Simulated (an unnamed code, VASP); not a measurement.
Two plane-wave programs on Zr4ScO

```
Zr Sc O
1.0
     2.99305    0.00000    0.00000
     0.00000    2.99305    0.00000
     0.00000    0.00000   13.00943
Zr Sc O
4 1 1
Direct
  0.50000 0.50000 0.19801
  0.00000 0.00000 0.61401
  0.00000 0.00000 0.38599
  0.50000 0.50000 0.80199
  0.00000 0.00000 0.00000
  0.50000 0.50000 0.50000
```

Change from the starting cell: species swapped into the Hf4AgPd type (P4/mmm, No. 123).

Alike in both runs: functional PBE; k mesh 12 × 12 × 4; occupations gaussian, width 0.1 eV; no spin polarisation.

The unnamed code relaxed the structure, and its values are those at the end. VASP's run is a single point on that final structure, the one shown.

```csv
,VASP,unnamed code
version,VASP 6.6.1,unnamed code
potentials or method,"VASP PAW PBE potentials, release 64 (Zr_sv, Sc_sv, O)","scalar-relativistic, plane waves, PAW"
plane-wave cutoff (eV),600,420
valence electrons in the cell,65,65
```

```tsv
	VASP	unnamed code	unnamed code less VASP
gap on the k mesh at the Fermi level (eV)	none	none	-
pressure (GPa)	0.0	0.0	-0.04
rms of the force components (eV/Å)	0.004	0.000	-0.0036
```

A gap of «none» marks a metal or a gap that the smearing closes.

Run times:

|  | unnamed code | VASP |
| --- | --- | --- |
| wall time | 104 s | not given |
| run on | 1 thread | 1 core |
| processor | Intel Xeon 6975P-C (Granite Rapids) | Intel Xeon 6975P-C (Granite Rapids) |
| launch command | `dft run input.yaml --threads 1 --pin off --max-ram 2560MiB --backend cpu --events-out ev --progress --plain --runs-dir out` | `mpirun -np 1 vasp_std > vasp.out` |

Each time is that of a single run on a host shared with other jobs, which can slow it. The unnamed code's time covers its whole relaxation, of 5 steps. The unnamed code was a development build. These times show the scale of the cost.
